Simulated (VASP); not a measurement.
Here is a VASP 6.6.1 calculation.

File INCAR:

```
PREC = Accurate ; ENCUT = 500
EDIFF = 1E-6 ; ISMEAR = 0
SIGMA = 0.2 ; LREAL = False
LASPH = True ; NELM = 120
ALGO = Normal ; ISIF = 2
LWAVE = False ; LCHARG = False
GGA = PE ; NBANDS = 36
GGA_COMPAT = False
```

File KPOINTS:

```
Automatic mesh
0
Gamma
  4 4 4
```

File POSCAR:

```
SiGe3Pt
1.0
    4.6974998799      0.0000000000      0.0000000000
    0.0000000000      4.6974998799      0.0000000000
    0.0000000000      0.0000000000      4.6974998799
Si Ge Pt
1 3 1
Direct
    0.5000000000      0.5000000000      0.5000000000
    0.0000000000      0.5000000000      0.5000000000
    0.5000000000      0.0000000000      0.5000000000
    0.5000000000      0.5000000000      0.0000000000
    0.0000000000      0.0000000000      0.0000000000
```

Potentials or basis: VASP PAW PBE potentials, release 64 (Si, Ge_d, Pt).

Run with:

```console
$ cat potpaw_PBE.64/Si/POTCAR potpaw_PBE.64/Ge_d/POTCAR potpaw_PBE.64/Pt/POTCAR > POTCAR
$ mpirun -np 1 vasp_std > vasp.out
```

(1) Predict the band gap on the k mesh.

(2) Estimate the pressure.

## Answers

(1) zero (bands 28 and 29 overlap by 2.32 eV).

(2) 0.0 GPa.

Caveat: spin-orbit coupling is left out, which moves the levels of the heavy elements.

The PBE single point behind this (5 atoms in its input) needed 25 s of wall time on one MPI rank of Intel Xeon (Emerald Rapids). The host was shared with other jobs, which can slow a run.
